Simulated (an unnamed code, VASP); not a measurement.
## Rb: VASP beside the unnamed code

INCAR

```
SYSTEM = Rb
PREC = Accurate ; ENCUT = 520
EDIFF = 1E-6 ; ISMEAR = -1
SIGMA = 0.1 ; LREAL = .FALSE.
LASPH = .TRUE. ; NELM = 60
ALGO = Normal ; ISIF = 2
LWAVE = .FALSE. ; LCHARG = .FALSE.
GGA = CA ; NBANDS = 16
```

KPOINTS

```
Automatic mesh
0
G
  9 9 5
  0 0 0
```

The input POSCAR:

```
Rb
1.0
    4.6513414467      0.0000000000      0.0000000000
   -2.3256707233      4.0281798545      0.0000000000
    0.0000000000      0.0000000000      7.6698221206
Rb
2
Direct
    0.3333333333      0.6666666667      0.2500000000
    0.6666666667      0.3333333333      0.7500000000
```

Input for the unnamed code:

```yaml
crystal:
  lattice:
    - [4.6513414467, 0.0, 0.0]
    - [-2.3256707233, 4.0281798545, 0.0]
    - [0.0, 0.0, 7.6698221206]
  atoms:
    - { symbol: Rb, position: [0.3333333333, 0.6666666667, 0.25] }
    - { symbol: Rb, position: [0.6666666667, 0.3333333333, 0.75] }
hamiltonian:
  xc: lda
  pseudopotentials:
    kind: paw
    paw:
      Rb: "pseudopotentials/Rb.paw"
basis:
  ecutwfc: 420
  fft_grid_basis: typed
kpoints:
  mp_grid: { grid: [9, 9, 5], shift: [0, 0, 0] }
magnetization:
  spin_polarized: false
scf:
  occupations: { method: fermi_dirac, width: 0.1 }
  lower_state_search: "off"
output:
  stress: true
  write_density: true
  write_potential: true
  elf: true
  volumetric_format: npy
```

Alike in both runs: task single point; functional LDA; k mesh 9 × 9 × 5; occupations fermi-dirac, width 0.1 eV; no spin polarisation.

```csv
,VASP,unnamed code
version,VASP 6.6.1,unnamed code
potentials or method,"VASP PAW LDA potentials, release 64 (Rb_sv), cutoff 520 eV","plane waves (420 eV) with PAW, scalar-relativistic"
valence electrons in the cell,18,18
```

|  | VASP | unnamed code | unnamed code less VASP |
| --- | --- | --- | --- |
| pressure (GPa) | 0.3 | 0.3 | 0.00 |

LDA's correlation is that of Perdew and Zunger in VASP and of Perdew and Wang (1992) in the unnamed code.
